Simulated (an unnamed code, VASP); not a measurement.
**One calculation of FeNi, two programs**

INCAR

```
PREC = Accurate
ENCUT = 520
EDIFF = 1E-6
ISMEAR = -1
SIGMA = 0.05
LREAL = False
LASPH = True
NELM = 150
ALGO = Normal
ISIF = 2
LWAVE = False
LCHARG = False
ISPIN = 2
MAGMOM = 1 3
LORBIT = 11
LMAXMIX = 4
GGA = PS
NBANDS = 20
```

Contents of KPOINTS:

```
regular mesh
0
Gamma
  10 10 8
```

File POSCAR:

```
FeNi
1.0
    2.5826792792      0.0000000000      0.0000000000
    0.0000000000      2.5826792792      0.0000000000
    0.0000000000      0.0000000000      3.6522531299
Ni Fe
1 1
Direct
    0.5000000000      0.5000000000      0.5000000000
    0.0000000000      0.0000000000      0.0000000000
```

input.yaml

```yaml
crystal:
  lattice:
    - [2.5826792792, 0.0, 0.0]
    - [0.0, 2.5826792792, 0.0]
    - [0.0, 0.0, 3.6522531299]
  atoms:
    - { symbol: Ni, position: [0.5, 0.5, 0.5], spin: 1.0 }
    - { symbol: Fe, position: [0.0, 0.0, 0.0], spin: 3.0 }
hamiltonian:
  xc: pbesol
  pseudopotentials: { kind: paw }
magnetization:
  spin_polarized: true
kpoints:
  mp_grid: { grid: [10, 10, 8] }
scf:
  occupations: { method: fermi_dirac, width: 0.05 }
output:
  forces: true
  stress: true
  eigenvalues: true
```

Alike in both runs: task single point; functional PBEsol; k mesh 10 × 10 × 8; occupations fermi-dirac, width 0.05 eV; collinear spin.

|  | VASP | unnamed code |
| --- | --- | --- |
| version | VASP 6.6.1 | unnamed code |
| potentials or method | VASP PAW PBE potentials, release 64 (Ni, Fe) | unnamed-code PAW |
| plane-wave cutoff (eV) | 520 | 420 |
| valence electrons in the cell | 18 | 34 |

```tsv
	VASP	unnamed code	unnamed code less VASP
gap on the k mesh at the Fermi level (eV)	none	none	-
pressure (GPa)	-19.2	-19.5	-0.29
traceless stress, the component that is largest in VASP (GPa)	-0.13	-0.26	-0.123
net moment per atom (μB)	1.69	1.70	+0.006
size of the moment on the site where the two differ most (μB)	0.65	0.71	+0.055
```

VASP's potentials were made for PBE, not for PBEsol. Site moments also hang on the region over which each program counts them. A gap of «none» marks a metal or a gap that the smearing closes. The functional is the same, so the differences come from potentials, cutoffs and numerics. VASP's potentials hold 18 valence electrons a cell and the unnamed code's 34, so a difference there can come from the potentials and not from the codes.

Run times:

- unnamed code: 7 s of wall time on 2 threads of an Arm Neoverse V1, started by `dft run input.yaml --threads 2 --pin off --max-ram 5632MiB --backend cpu --events-out ev --progress --plain --runs-dir out`.

Each time is that of a single run on a host shared with other jobs, which can slow it. A time includes anything else that the run computed. The unnamed code was a development build.
